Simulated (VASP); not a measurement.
# Zr (P6_3/mmc) in VASP: single point with LDA

Aim: the single point of Zr with LDA.

Program: VASP 6.6.1. These are calculated values, not measurements. Logs are shortened: lines on timing, memory, paths and dates and some standing lists are left out, and cuts for length are marked.

**1. The cell of the first run**

Symmetry: P6_3/mmc, No. 194, hexagonal system. The conventional cell has a = 3.143 Å, b = 3.143 Å, c = 5.092 Å, α = 90.00°, β = 90.00°, γ = 120.00°. Zr (site symmetry -6m2) has 12 Zr at 3.13 to 3.14 Å within 4.1 Å.

**2. Single point, LDA**

INCAR reads:

```
ALGO     = Normal         # electronic algorithm
EDIFF    = 1E-6           # SCF threshold, eV
ENCUT    = 500            # plane-wave cutoff, eV
GGA      = CA             # functional
GGA_COMPAT= False        
ISIF     = 2              # what is computed and relaxed
ISMEAR   = 0              # smearing method
LASPH    = True           # aspherical terms in the spheres
LCHARG   = False          # write CHGCAR
LREAL    = False          # projectors in reciprocal space
LWAVE    = False          # write WAVECAR
NBANDS   = 19             # bands
NELM     = 120            # most SCF steps
PREC     = Accurate       # precision mode
SIGMA    = 0.1            # smearing width, eV
```

KPOINTS reads:

```
k-points
0
Gamma
  15 15 8
```

POSCAR reads:

```
Zr
1.0
    3.1433764732      0.0000000000      0.0000000000
   -1.5716882366      2.7222438795      0.0000000000
    0.0000000000      0.0000000000      5.0918254655
Zr
2
Direct
    0.3333333333      0.6666666667      0.2500000000
    0.6666666667      0.3333333333      0.7500000000
```

Potentials or basis: VASP PAW LDA potentials, release 64 (Zr_sv).

Started as:

```sh
$ cat potpaw_LDA.64/Zr_sv/POTCAR > POTCAR
$ mpirun -np 1 vasp_std > vasp.out
```

OUTCAR:

```text
EDIFF = 1E-6
   ENCUT = 500
   GGA = CA
   ISIF = 2
   ISMEAR = 0
   LASPH = True
   LREAL = False
   NELM = 120
   PREC = Accurate

 ion  position               nearest neighbor table
   1  0.333  0.667  0.250-   2 3.13   2 3.13   2 3.13   2 3.13   2 3.13   2 3.13
   2  0.667  0.333  0.750-   1 3.13   1 3.13   1 3.13   1 3.13   1 3.13   1 3.13

  LATTYP: Found a hexagonal cell.
 ALAT       =     3.1433764732
 C/A-ratio  =     1.6198586167

  Lattice vectors:

 A1 = (   3.1433764732,   0.0000000000,   0.0000000000)
 A2 = (  -1.5716882366,   2.7222438795,   0.0000000000)
 A3 = (   0.0000000000,   0.0000000000,   5.0918254655)

Analysis of symmetry for initial positions (statically):
=====================================================================
 Subroutine PRICEL returns:
 Original cell was already a primitive cell.

 Routine SETGRP: Setting up the symmetry group for a
 hexagonal supercell.

 Subroutine GETGRP returns: Found 24 space group operations
 (whereof 12 operations were pure point group operations)
 out of a pool of 24 trial point group operations.

The static configuration has the point symmetry D_3d.
 The point group associated with its full space group is D_6h.

Analysis of symmetry for dynamics (positions and initial velocities):
=====================================================================
 Subroutine PRICEL returns:
 Original cell was already a primitive cell.

 Routine SETGRP: Setting up the symmetry group for a
 hexagonal supercell.

 Subroutine GETGRP returns: Found 24 space group operations
 (whereof 12 operations were pure point group operations)
 out of a pool of 24 trial point group operations.

The dynamic configuration has the point symmetry D_3d.
 The point group associated with its full space group is D_6h.

 Subroutine INISYM returns: Found 24 space group operations
 (whereof 12 operations are pure point group operations),
 and found     1 'primitive' translations

----------------------------------------------------------------------------------------

                                     Primitive cell

  volume of cell :      43.5709

  direct lattice vectors                    reciprocal lattice vectors
     3.143376473  0.000000000  0.000000000     0.318129250  0.183672008  0.000000000
    -1.571688237  2.722243880  0.000000000     0.000000000  0.367344016  0.000000000
     0.000000000  0.000000000  5.091825466     0.000000000  0.000000000  0.196393220

  length of vectors
     3.143376473  3.143376473  5.091825466     0.367344016  0.367344016  0.196393220

[... 79 lines left out ...]
   NELM   =    120;   NELMIN=  2; NELMDL= -5     # of ELM steps
   EDIFF  = 0.1E-05   stopping-criterion for ELM
   LREAL  =      F    real-space projection
   EDIFFG = 0.1E-04   stopping-criterion for IOM
   NSW    =      0    number of steps for IOM
   IBRION =     -1    ionic relax: 0-MD 1-quasi-New 2-CG
   NFREE  =      0    steps in history (QN), initial steepest desc. (CG)
   ISIF   =      2    stress and relaxation
   ISYM   =      2    0-nonsym 1-usesym 2-fastsym
   POTIM  = 0.5000    time-step for ionic-motion
   TEBEG  =    0.0;   TEEND  =   0.0 temperature during run
   PSTRESS=    0.0 pullay stress
   NELECT =      24.0000    total number of electrons
   NUPDOWN=      -1.0000    fix difference up-down
   EMIN   =  10.00;   EMAX   =-10.00  energy-range for DOS
   EFERMI =   0.00;   METHOD = LEGACY
   ISMEAR =     0;   SIGMA  =   0.10  broadening in eV -4-tet -1-fermi 0-gaus
   EFERMI_NEDOS =   21; number of points for ismear=-14 and -15
   IALGO  =     38    algorithm
   IMIX   =      4    mixing-type and parameters
     AMIX     =   0.40;   BMIX     =  1.00
     AMIX_MAG =   1.60;   BMIX_MAG =  1.00
  volume/ion in A,a.u.               =      21.79       147.02
  Fermi-wavevector in a.u.,A,eV,Ry     =   1.341981  2.535976 24.502898  1.800912
  Thomas-Fermi vector in A             =   2.470171
   LORBIT       =      0    0 simple, 1 ext, 2 COOP (PROOUT), +10 PAW based schemes
   GGA     = CA    functional components
   LHFCALC =     F    Hartree Fock is set to
   AEXX    =    0.0000 exact exchange contribution
   IVDW    =     0    specifies the selected vdW correction
   LEPSILON=     F    determine dielectric tensor
   LRPA    =     F    only Hartree local field effects (RPA)
 non-spin polarized calculation
 Gauss-broadening in eV      SIGMA  =   0.10
  energy-cutoff  :      500.00
  volume of cell :       43.57
 maximum number of plane-waves:      1128
 NGX is ok and might be reduce to    24

 number of electron      23.9999999 magnetization

 Free energy of the ion-electron system (eV)
  ---------------------------------------------------
  ext. energy  EPLUGINS =         0.00000000
  ---------------------------------------------------
  free energy    TOTEN  =       -18.58957727 eV

  energy without entropy =      -18.57892373  energy(sigma->0) =      -18.58425050

 E-fermi :   9.5651     XC(G=0): -11.5998

 val. band max:        9.5624339807   @ k =   0.0667   0.0667   0.3750
 cond. band min:       9.5712003814   @ k =   0.4667   0.0000   0.0000
 fundamental gap:      0.0087664007
 Fermi energy:         9.5650867513

 k-point     1 :       0.0000    0.0000    0.0000
  band No.  band energies     occupation
      1     -38.8851      2.00000
      2     -38.6895      2.00000
      3     -17.6675      2.00000
      4     -16.5832      2.00000
      5     -16.5832      2.00000
      6     -16.4447      2.00000
[... 505 lines left out ...]
      6     -17.0261      2.00000
[... 11 lines left out ...]
     18      14.6383      0.00000
     19      16.5874      0.00000

 [... further k-points ...]

------------------------ aborting loop because EDIFF is reached ----------------------------------------

  FORCE on cell =-STRESS in cart. coord.  units (eV):
  Direction    XX          YY          ZZ          XY          YZ          ZX
  --------------------------------------------------------------------------------------
  -------------------------------------------------------------------------------------
  Total        0.0105798      0.0105798      0.0327406      0.0000000      0.0000000      0.0000000
  in kB        0.3890365      0.3890365      1.2039265      0.0000000      0.0000000      0.0000000
  external PRESSURE =       0.6606665 kB  Pullay stress =       0.0000000 kB

 VOLUME and BASIS-vectors are now :
 -----------------------------------------------------------------------------
  energy-cutoff  :      500.00
  volume of cell :       43.57
      direct lattice vectors                 reciprocal lattice vectors
     3.143376473  0.000000000  0.000000000     0.318129250  0.183672008  0.000000000
    -1.571688237  2.722243880  0.000000000     0.000000000  0.367344016  0.000000000
     0.000000000  0.000000000  5.091825466     0.000000000  0.000000000  0.196393220

 POSITION                                       TOTAL-FORCE (eV/Angst)
 -----------------------------------------------------------------------------------
     -0.00000      1.81483      1.27296        -0.000000      0.000000      0.000000
      1.57169      0.90741      3.81887         0.000000     -0.000000      0.000000
 -----------------------------------------------------------------------------------
    total drift:                                0.000000     -0.000000      0.000000

  FREE ENERGIE OF THE ION-ELECTRON SYSTEM (eV)
  ---------------------------------------------------
  free  energy   TOTEN  =       -18.5895772651 eV

  energy  without entropy=      -18.5789237291  energy(sigma->0) =      -18.58425050
```

stdout:

```text
POSCAR found type information on POSCAR Zr
 POSCAR found :  1 types and       2 ions
 scaLAPACK will be used
 LDA part: xc-table for (Slater(with rela. corr.)+CA(PZ))
 , standard interpolation
 POSCAR, INCAR and KPOINTS ok, starting setup
 FFT: planning ... GRIDC
 FFT: planning ... GRID_SOFT
 FFT: planning ... GRID
 WAVECAR not read
 entering main loop
```

It used 88 s of CPU time on 1 thread of Intel Xeon 8481C (shared host).

Results:

```
Free energy            : -18.5896 eV
Pressure               : 0.1 GPa
Band gap on the k mesh : zero (bands 12 and 13 overlap by 1.35 eV)
```

Stress tensor (GPa, compression positive):
```
0.04 0.00 0.00
0.00 0.04 0.00
0.00 0.00 0.12
```

Levels at points of the mesh, in eV from the Fermi level:
```csv
k point,band 8,band 9,band 10,band 11,band 12,band 13,band 14,band 15,band 16,band 17
"(0.00, 0.00, 0.00)",-25.99,-5.75,-3.23,0.84,0.86,0.86,1.38,1.57,1.57,2.33
"(0.00, 0.00, 0.50)",-26.07,-4.00,-4.00,-0.05,-0.05,0.78,0.78,0.78,0.78,4.20
```
